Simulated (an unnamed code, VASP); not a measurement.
## One calculation of Na3Sc, two programs

```
Na Sc
1.0
     4.28494    0.00000    0.00000
     0.00000    4.28494    0.00000
     0.00000    0.00000    4.24090
Na Sc
3 1
Direct
  0.00000 0.50000 0.50000
  0.50000 0.00000 0.50000
  0.50000 0.50000 0.00000
  0.00000 0.00000 0.00000
```

Alike in both runs: task single point; functional PBE; k mesh 4 × 4 × 4; occupations gaussian, width 0.1 eV; no spin polarisation.

|  | VASP | unnamed code |
| --- | --- | --- |
| version | VASP 6.6.1 | unnamed code |
| potentials or method | VASP PAW PBE potentials, release 64 (Na_pv, Sc_sv) | scalar-relativistic, plane waves, PAW |
| plane-wave cutoff (eV) | 520 | 420 |
| valence electrons in the cell | 32 | 38 |

```tsv
	VASP	unnamed code	unnamed code less VASP
gap on the k mesh at the Fermi level (eV)	none	none	-
pressure (GPa)	17.5	17.5	-0.06
```

A gap of «none» marks a metal or a gap that the smearing closes. VASP's potentials hold 32 valence electrons a cell and the unnamed code's 38, so a difference there can come from the potentials and not from the codes.

The k mesh is coarse, so the values compare programs but aren't converged.

Time and hardware:

|  | VASP | unnamed code |
| --- | --- | --- |
| wall time | not given | 0.93 s |
| run on | 1 core | 1 thread |
| processor | virtual AMD Turin | Intel Xeon 6975P-C (Granite Rapids) |
| launch command | `mpirun -np 1 vasp_std > vasp.out` | `dft run input.yaml --threads 1 --pin off --max-ram 2560MiB --backend cpu --events-out ev --progress --plain --runs-dir out` |

Each time is that of a single run on a host shared with other jobs, which can slow it. A run may also have computed things that aren't shown. The unnamed code was a development build.
